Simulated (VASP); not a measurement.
Here is a VASP 6.6.1 calculation.

The input INCAR:

```
PREC = Accurate ; ENCUT = 520
EDIFF = 1E-7 ; ISMEAR = 0
SIGMA = 0.1 ; LREAL = F
LASPH = T ; NELM = 100
ALGO = Normal ; ISIF = 2
LWAVE = F ; LCHARG = T
GGA = PE ; LELF = T
LVHAR = T ; NBANDS = 30
```

Contents of KPOINTS:

```
regular mesh
0
Gamma
  8 8 8
```

The input POSCAR:

```
Ga3Se
1.0
    4.6208447625     -0.0443246500      0.0000000000
   -0.0443246500      4.6208447625      0.0000000000
    0.0000000000      0.0000000000      4.6488579413
Ga Se
3 1
Direct
    0.0000000000      0.5000000000      0.4755360866
    0.5000000000      0.0000000000      0.4755360866
    0.5000000000      0.5000000000     -0.0086040396
    0.0000000000      0.0000000000      0.0575318664
```

Potentials or basis: VASP PAW PBE potentials, release 64 (Ga_d, Se).

Launch:

```bash
$ cat potpaw_PBE.64/Ga_d/POTCAR potpaw_PBE.64/Se/POTCAR > POTCAR
$ mpirun -np 1 vasp_std > vasp.out
```

Task: What does it give for the largest force?

Result: 0.157 eV/Å.

Task: Estimate the pressure.

Result: -3.4 GPa.

Stress tensor (GPa, compression positive):
```
-3.48  0.09  0.00
 0.09 -3.48  0.00
 0.00  0.00 -3.36
```

Caveat: the cell differs from its parent crystal (strained and its atoms moved).

Time and hardware: the PBE single point behind this (4 atoms in its input) needed 3.7 min of wall time on one MPI rank of AMD EPYC 9R45 (Zen 5). The host was shared with other jobs, which can slow a run.
